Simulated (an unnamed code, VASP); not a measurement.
Two plane-wave programs on AlNi3

File POSCAR:

```
AlNi3
1.0
    0.0000000000      2.8018887551      2.8018887551
    2.8018887551      0.0000000000      2.8018887551
    2.8018887551      2.8018887551      0.0000000000
Al Ni
1 3
Direct
    0.5000000000      0.5000000000      0.5000000000
    0.1964646840      0.3035353160      0.1964646840
    0.0000000000      0.0000000000      0.0000000000
    0.8035353160      0.6964646840      0.8035353160
```

The input INCAR.step1:

```
ALGO     = Normal         # electronic algorithm
EDIFF    = 1E-4           # SCF threshold, eV
ENCUT    = 520            # plane-wave cutoff, eV
GGA      = PE             # functional
ISMEAR   = 0              # smearing method
LASPH    = True           # aspherical terms in the spheres
LCHARG   = False          # write CHGCAR
LREAL    = False          # projectors in reciprocal space
LWAVE    = True           # write WAVECAR
NBANDS   = 24             # bands
NELM     = 80             # most SCF steps
PREC     = Accurate       # precision mode
SIGMA    = 0.15           # smearing width, eV
```

Contents of INCAR.step2:

```
ALGO     = Normal         # electronic algorithm
EDIFF    = 1E-6           # SCF threshold, eV
ENCUT    = 520            # plane-wave cutoff, eV
ISIF     = 2              # what is computed and relaxed
ISMEAR   = 0              # smearing method
ISTART   = 1            
LASPH    = True           # aspherical terms in the spheres
LCHARG   = False          # write CHGCAR
LMIXTAU  = True         
LREAL    = False          # projectors in reciprocal space
LWAVE    = False          # write WAVECAR
METAGGA  = R2SCAN         # meta-GGA
NBANDS   = 24             # bands
NELM     = 80             # most SCF steps
PREC     = Accurate       # precision mode
SIGMA    = 0.15           # smearing width, eV
```

File KPOINTS:

```
k-points
0
Gamma
  14 14 14
```

Input for the unnamed code:

```yaml
crystal:
  lattice:
    - [0.0, 2.8018887551, 2.8018887551]
    - [2.8018887551, 0.0, 2.8018887551]
    - [2.8018887551, 2.8018887551, 0.0]
  atoms:
    - { symbol: Al, position: [0.5, 0.5, 0.5] }
    - { symbol: Ni, position: [0.196464684, 0.303535316, 0.196464684] }
    - { symbol: Ni, position: [0.0, 0.0, 0.0] }
    - { symbol: Ni, position: [0.803535316, 0.696464684, 0.803535316] }
basis:
  ecutwfc: 500
kpoints:
  mp_grid: { grid: [14, 14, 14] }
hamiltonian:
  xc: r2scan
scf:
  occupations: { method: gaussian, width: 0.15 }
output:
  forces: true
  stress: true
  eigenvalues: true
  write_density: true
  write_potential: true
  elf: true
  volumetric_format: npy
```

Change from the starting cell: mode 4 (193.5 1/cm) frozen in, largest displacement -0.300 Å.

Alike in both runs: task single point; functional r2SCAN; k mesh 14 × 14 × 14; occupations gaussian, width 0.15 eV; no spin polarisation.

```csv
,VASP,unnamed code
version,VASP 6.6.1,unnamed code
potentials or method,"VASP PAW PBE potentials, release 64 (Al, Ni)","scalar-relativistic, plane waves, PAW"
plane-wave cutoff (eV),520,500
valence electrons in the cell,33,57
```

```csv
,VASP,unnamed code,unnamed code less VASP
gap on the k mesh at the Fermi level (eV),none,none,-
pressure (GPa),13.5,13.4,-0.09
"traceless stress, the component that is largest in VASP (GPa)",3.47,3.50,+0.024
rms of the force components (eV/Å),1.653,1.645,-0.0071
```

VASP's potentials were made for PBE, not for r2SCAN. Atom by atom the forces differ by 0.007 eV/Å (rms over components). A gap of «none» marks a metal or a gap that the smearing closes. VASP's potentials hold 33 valence electrons a cell and the unnamed code's 57, so a difference there can come from the potentials and not from the codes.

Time and hardware:

|  | unnamed code | VASP |
| --- | --- | --- |
| wall time | 55 s | not given |
| run on | 2 threads | 1 core |
| processor | Arm Neoverse V1 | Intel Xeon 6975P-C (Granite Rapids) |
| launch command | `dft run input.yaml --threads 2 --pin off --max-ram 5120MiB --backend cpu --events-out ev --progress --plain --runs-dir out` | `mpirun -np 1 vasp_std > vasp.out` |

Each time is that of a single run on a host shared with other jobs, which can slow it. A time includes anything else that the run computed. The unnamed code was a development build. These times show the scale of the cost.
